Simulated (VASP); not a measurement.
A run of VASP 6.6.1 is set up as follows.

INCAR

```
PREC = Accurate
ENCUT = 800
EDIFF = 1E-6
ISMEAR = 0
SIGMA = 0.1
LREAL = False
LASPH = True
NELM = 300
ALGO = All
ISIF = 2
LWAVE = False
LCHARG = False
GGA = PE
NBANDS = 46
GGA_COMPAT = False
LMAXMIX = 6
ISEARCH = 1
KPAR = 4
```

KPOINTS

```
Automatic mesh
0
Gamma
  4 4 4
```

File POSCAR:

```
Tm3F
1.0
   -2.9637639222      2.9637639222      2.9637639222
    2.9637639222     -2.9637639222      2.9637639222
    2.9637639222      2.9637639222     -2.9637639222
Tm F
3 1
Direct
    0.0000000000      0.5000000000      0.5000000000
    0.5000000000      0.0000000000      0.5000000000
    0.5000000000      0.5000000000      0.0000000000
    0.0000000000      0.0000000000      0.0000000000
```

Potentials or basis: VASP PAW PBE potentials, release 64 (Tm, F).

Launch:

```console
$ cat potpaw_PBE.64/Tm/POTCAR potpaw_PBE.64/F/POTCAR > POTCAR
$ mpirun -np 4 vasp_std > vasp.out
```

**Question.** What does it give for the pressure?

**Answer.** 1.0 GPa.

**Question.** What does it give for the band gap on the k mesh?

**Answer.** Zero (bands 38 and 39 overlap by 0.05 eV).

Caveat: the k points lie up to 0.37 Å⁻¹ apart; spin-orbit coupling is left out, which moves the levels of the heavy elements; the run has no spin polarisation; semilocal functionals describe open f shells poorly, which spoils levels, moments and volumes. Spin polarisation is off, so any magnetic state and its effect on volume and gap are missing.

The PBE single point behind this (4 atoms in its input) needed 16 min of wall time on 4 MPI ranks of AMD EPYC 7R43 (Zen 3). The host was shared with other jobs.
